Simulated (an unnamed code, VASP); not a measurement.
## BaTiO3 in VASP and in the unnamed code

Contents of INCAR:

```
  PREC = Accurate
  ENCUT = 1000
  EDIFF = 1E-8
  ISMEAR = -1
  SIGMA = 0.05
  LREAL = False
  LASPH = True
  NELM = 120
  ALGO = Normal
  ISIF = 2
  LWAVE = False
  LCHARG = False
  GGA = PE
  LEFG = True
  NBANDS = 28
  GGA_COMPAT = False
```

Contents of KPOINTS:

```
Automatic mesh
0
Gamma
  8 8 8
```

POSCAR

```
BaTiO3
1.0
    3.9254954135      0.0000000000      0.0000000000
    0.0000000000      3.9254954135      0.0000000000
    0.0000000000      0.0000000000      3.9254954135
Ba Ti O
1 1 3
Direct
    0.5000000000      0.5000000000      0.5000000000
    0.0000000000      0.0000000000      0.0000000000
    0.5000000000      0.0000000000      0.0000000000
    0.0000000000      0.5000000000      0.0000000000
    0.0000000000      0.0000000000      0.5000000000
```

Input for the unnamed code:

```yaml
crystal:
  lattice:
    - [3.9254954135, 0.0, 0.0]
    - [0.0, 3.9254954135, 0.0]
    - [0.0, 0.0, 3.9254954135]
  atoms:
    - { symbol: Ba, position: [0.5, 0.5, 0.5] }
    - { symbol: Ti, position: [0.0, 0.0, 0.0] }
    - { symbol: O, position: [0.5, 0.0, 0.0] }
    - { symbol: O, position: [0.0, 0.5, 0.0] }
    - { symbol: O, position: [0.0, 0.0, 0.5] }
kpoints:
  mp_grid: { grid: [8, 8, 8] }
scf:
  occupations: { method: fermi_dirac, width: 0.05 }
hamiltonian:
  xc: pbe
  pseudopotentials: { kind: paw }
output:
  forces: true
  stress: true
  eigenvalues: true
  efg: { contact_densities: true }
```

Change from the starting cell: volume scaled by 0.94, PAW files.

Alike in both runs: task electric field gradients; functional PBE; k mesh 8 × 8 × 8; occupations fermi-dirac, width 0.05 eV; no spin polarisation.

|  | VASP | unnamed code |
| --- | --- | --- |
| version | VASP 6.6.1 | unnamed code |
| potentials or method | VASP PAW PBE potentials, release 64 (Ba_sv, Ti_sv, O_h) | PAW with the unnamed code's default frozen-core files, scalar-relativistic |
| plane-wave cutoff (eV) | 1000 | 420 |
| valence electrons in the cell | 40 | 40 |

```csv
,VASP,unnamed code,unnamed code less VASP
gap on the k mesh at the Fermi level (eV),1.86,1.94,+0.071
size of Vzz on the site where it differs most (V/Å²),19.8,20.5,+0.76
```

Spin-orbit coupling is off throughout.

Time and hardware:

|  | VASP | unnamed code |
| --- | --- | --- |
| wall time | not given | 2.1 s |
| run on | 1 core | 2 threads |
| processor | Intel Xeon 6975P-C (Granite Rapids) | Intel Xeon 6975P-C (Granite Rapids) |
| launch command | `mpirun -np 1 vasp_std > vasp.out` | `dft run input.yaml --threads 2 --pin off --max-ram 6144MiB --backend cpu --events-out ev --progress --plain --runs-dir out` |

Each run was timed once on a shared host, so it is rough. A run may also have computed things that aren't shown. The unnamed code was a development build.
